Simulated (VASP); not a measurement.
The system is PrWCl2.

```
Pr W Cl
1.0
     4.80177    0.00000    0.00000
    -2.40088    4.15845    0.00000
     0.00000    0.00000    6.33378
Pr W Cl
1 1 2
Direct
  0.00000 0.00000 0.00000
  0.00000 0.00000 0.50000
  0.33333 0.66667 0.50000
  0.66667 0.33333 0.50000
```

The cell was generated, and may not be a known phase.

```yaml
Program: VASP 6.6.1
Task: relaxation of cell and atoms
Functional: PBE
Potentials_or_basis: VASP PAW PBE potentials, release 64 (Pr_3, W_sv, Cl), 4f in core
Cutoff: 500 eV
k_mesh: 6 × 6 × 4
Occupations: gaussian, width 0.1 eV
Spin: collinear spin
Starting_moments: "[-0.04, 0.13, -0.01, -0.01] μB"
```

At the start: pressure -6.4 GPa; volume 31.62 Å³/atom.

Problem. Where does the relaxation end?

Solution. Over 8 steps the energy falls by 210.9 meV/atom and the volume is 26.27 Å³/atom (-16.9 %); space group P6/mmm (No. 191, to 0.1 Å) before and after; moment 0.00 μB per cell.

Step by step:
```
step  energy change (eV)  largest force (eV/Å)  pressure (GPa)  volume (Å³)
   1              0.0000                0.0000           -6.43       126.47
   2             -0.5715                0.0000            0.21       104.61
   3             -0.5738                0.0000            0.76       103.54
   4             -0.7760                0.0000            1.97       100.76
   5             -0.7892                0.0000            2.60       100.11
   6             -0.7901                0.0000            2.93        99.80
   7             -0.8410                0.0000           -0.56       106.35
   8             -0.8436                0.0000           -0.01       105.10
```

Final structure:
```cif
data_structure
_symmetry_space_group_name_H-M 'P 1'
_symmetry_Int_Tables_number 1
_cell_length_a 4.7465
_cell_length_b 4.7465
_cell_length_c 5.3867
_cell_angle_alpha 90.000
_cell_angle_beta 90.000
_cell_angle_gamma 120.000
_cell_volume 105.10
loop_
_atom_site_label
_atom_site_type_symbol
_atom_site_fract_x
_atom_site_fract_y
_atom_site_fract_z
_atom_site_occupancy
Pr1 Pr 0.00000 0.00000 0.00000 1
W1 W 0.00000 0.00000 0.50000 1
Cl1 Cl 0.33333 0.66667 0.50000 1
Cl2 Cl 0.66667 0.33333 0.50000 1
```

Caveat: the magnetic or orbital state may not be the lowest; the volume moved by over 15 % at a fixed basis, so the end points are rough.

Timing: the PBE cell relaxation behind this (4 atoms in its input) took 7.9 min of wall time on one MPI rank of AMD EPYC 9R45 (Zen 5). The command was `mpirun -np 1 vasp_std > vasp.out`. The host was shared with other jobs, which can slow a run.
